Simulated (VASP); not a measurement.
Input of a VASP 6.6.1 run:

File INCAR:

```
PREC     = Accurate       # precision mode
ENCUT    = 600            # plane-wave cutoff, eV
EDIFF    = 1E-6           # SCF threshold, eV
ISMEAR   = -1             # smearing method
SIGMA    = 0.08           # smearing width, eV
LREAL    = F              # projectors in reciprocal space
LASPH    = T              # aspherical terms in the spheres
NELM     = 120            # most SCF steps
ALGO     = Normal         # electronic algorithm
ISIF     = 2              # what is computed and relaxed
LWAVE    = F              # write WAVECAR
LCHARG   = F              # write CHGCAR
GGA      = PE             # functional
NBANDS   = 10             # bands
GGA_COMPAT= F
```

Contents of KPOINTS:

```
Automatic mesh
0
Gamma
  22 22 20
```

POSCAR

```
F
1.0
    1.9745112574      0.0000000000      0.0000000000
   -0.9872556287      1.7099769090      0.0000000000
    0.0000000000      0.0000000000      1.5570194622
F
1
Direct
    0.0000000000      0.0000000000      0.0000000000
```

Potentials or basis: VASP PAW PBE potentials, release 64 (F).

The run is started by

```console
$ cat potpaw_PBE.64/F/POTCAR > POTCAR
$ mpirun -np 1 vasp_std > vasp.out
```

(1) Estimate the band gap on the k mesh.

(2) What does it give for the pressure?

Answers

(1) zero (an odd number of electrons rules out a gap without spin polarisation).

(2) 219.4 GPa.

Caveat: the cell stands under pressure; an odd number of electrons without spin polarisation forces a metal; a magnetic or distorted state may lie lower.

Run time: the PBE single point behind this took 12 s (wall time) on one MPI rank of Intel Xeon 8481C. The host was shared with other jobs.
